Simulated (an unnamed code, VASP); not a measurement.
One calculation of Pt, two programs

```xyz
2
Lattice="3.1229 0.0000 0.0000 -1.5614 2.3908 0.0000 0.0000 0.0000 4.7921" Properties=species:S:1:pos:R:3 pbc="T T T"
Pt    1.5614    0.7969    3.5941
Pt    0.0000    1.5939    1.1980
```

Change from the starting cell: strain +0.1312 x Voigt [1, 0, 0, 0, 0, 0], atoms carried along.

Alike in both runs: task single point; functional PBEsol; k mesh 18 × 18 × 10; occupations gaussian, width 0.15 eV; no spin polarisation.

```csv
,VASP,unnamed code
version,VASP 6.6.1,unnamed code
potentials or method,"VASP PAW PBE potentials, release 64 (Pt)","scalar-relativistic, plane waves, PAW"
plane-wave cutoff (eV),520,420
valence electrons in the cell,20,36
```

The unnamed code gave:

```
gap on the k mesh at the Fermi level (eV)                     : none
pressure (GPa)                                                : -28.6
traceless stress, the component that is largest in VASP (GPa) : -1.22
rms of the force components (eV/Å)                            : 0.031
```

Task: Which values does VASP return?

Result: gap on the k mesh at the Fermi level (eV): none; pressure (GPa): -28.9; traceless stress, the component that is largest in VASP (GPa): -1.23; rms of the force components (eV/Å): 0.032.

VASP's potentials were made for PBE, not for PBEsol. Atom by atom the forces differ by 0.001 eV/Å (rms over components). A gap of «none» marks a metal or a gap that the smearing closes. Both programs put the cell under strong tension, so it lies far from rest at this level. VASP's potentials hold 20 valence electrons a cell and the unnamed code's 36, so a difference there can come from the potentials and not from the codes.

Neither program's run includes spin-orbit coupling.

How long it took:

|  | VASP | unnamed code |
| --- | --- | --- |
| wall time | not given | 11 s |
| run on | 1 core | 1 thread |
| processor | AMD EPYC 9R45 (Zen 5) | Intel Xeon Platinum 8488C (Sapphire Rapids) |
| launch command | `mpirun -np 1 vasp_std > vasp.out` | `dft run input.yaml --threads 1 --pin off --max-ram 2560MiB --backend cpu --events-out ev --progress --plain --runs-dir out` |

Each run was timed once on a shared host, so it is rough. A run may also have computed things that aren't shown. The unnamed code was a development build.
